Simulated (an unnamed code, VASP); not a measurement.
## One calculation of TaS2, two programs

Contents of INCAR:

```
PREC = Accurate
ENCUT = 400
EDIFF = 1E-6
ISMEAR = 0
SIGMA = 0.04
LREAL = False
LASPH = True
NELM = 120
ALGO = Normal
ISIF = 2
LWAVE = False
LCHARG = False
LDIPOL = True
IDIPOL = 3
DIPOL = 0.5 0.5 0.627
NBANDS = 18
GGA_COMPAT = False
NELMDL = -8
```

Contents of KPOINTS:

```
Automatic mesh
0
Gamma
  12 12 1
```

Contents of POSCAR:

```
TaS2
1.0
    3.2604540225      0.0000000000      0.0000000000
   -1.6302270112      2.8236360114      0.0000000000
    0.0000000000      0.0000000000     24.4800000000
S Ta
2 1
Direct
    0.0000000000      0.0000000000      0.5633581786
    0.0000000000      0.0000000000      0.6904933303
    0.3333333333      0.6666666667      0.6267515014
```

Input for the unnamed code:

```yaml
crystal:
  lattice:
    - [3.2604540225, 0.0, 0.0]
    - [-1.6302270112, 2.8236360114, 0.0]
    - [0.0, 0.0, 24.48]
  atoms:
    - { symbol: S, position: [0.0, 0.0, 0.5633581786] }
    - { symbol: Ta, position: [0.3333333333, 0.6666666667, 0.6267515014] }
    - { symbol: S, position: [0.0, 0.0, 0.6904933303] }
basis:
  ecutwfc: 420
kpoints:
  mp_grid: { grid: [12, 12, 1] }
hamiltonian:
  xc: lda
  pseudopotentials: { kind: paw, paw: { folder: soft_1 } }
scf:
  occupations: { method: gaussian, width: 0.04 }
  n_extra_bands: 7
  max_iter: 160
output:
  forces: true
  eigenvalues: true
  write_density: true
  write_potential: true
  elf: true
  volumetric_format: npy
efield:
  axis: 3
  dipole_correction: true
```

Alike in both runs: task single point; functional LDA; k mesh 12 × 12 × 1; occupations gaussian, width 0.04 eV; no spin polarisation.

```csv
,VASP,unnamed code
version,VASP 6.6.1,unnamed code
potentials or method,"VASP PAW LDA potentials, release 64 (S, Ta_pv), cutoff 400 eV","scalar-relativistic, plane waves, PAW"
valence electrons in the cell,23,25
```

|  | VASP | unnamed code | unnamed code less VASP |
| --- | --- | --- | --- |
| gap on the k mesh at the Fermi level (eV) | none | none | - |
| rms of the force components (eV/Å) | 0.043 | 0.046 | +0.0036 |

The unnamed code warns that its potentials were made for another functional, while VASP's fit it. LDA's correlation is that of Perdew and Zunger in VASP and of Perdew and Wang (1992) in the unnamed code. A gap of «none» marks a metal or a gap that the smearing closes. VASP's potentials hold 23 valence electrons a cell and the unnamed code's 25, so a difference there can come from the potentials and not from the codes. The unnamed code's warnings: xc potential rough in thin density.

Spin-orbit coupling is off throughout.

How long it took:

|  | unnamed code | VASP |
| --- | --- | --- |
| wall time | 5.7 s | not given |
| run on | 2 threads | 1 core |
| processor | Intel Xeon Platinum 8375C (Ice Lake) | AMD EPYC 7R13 |
| launch command | `dft run input.yaml --threads 2 --pin off --max-ram 5120MiB --backend cpu --events-out ev --progress --plain --runs-dir out` | `mpirun -np 1 vasp_std > vasp.out` |

Each time is that of a single run on a shared host, so it is rough. A time includes anything else that the run computed. The unnamed code was a development build. These times show the scale of the cost.
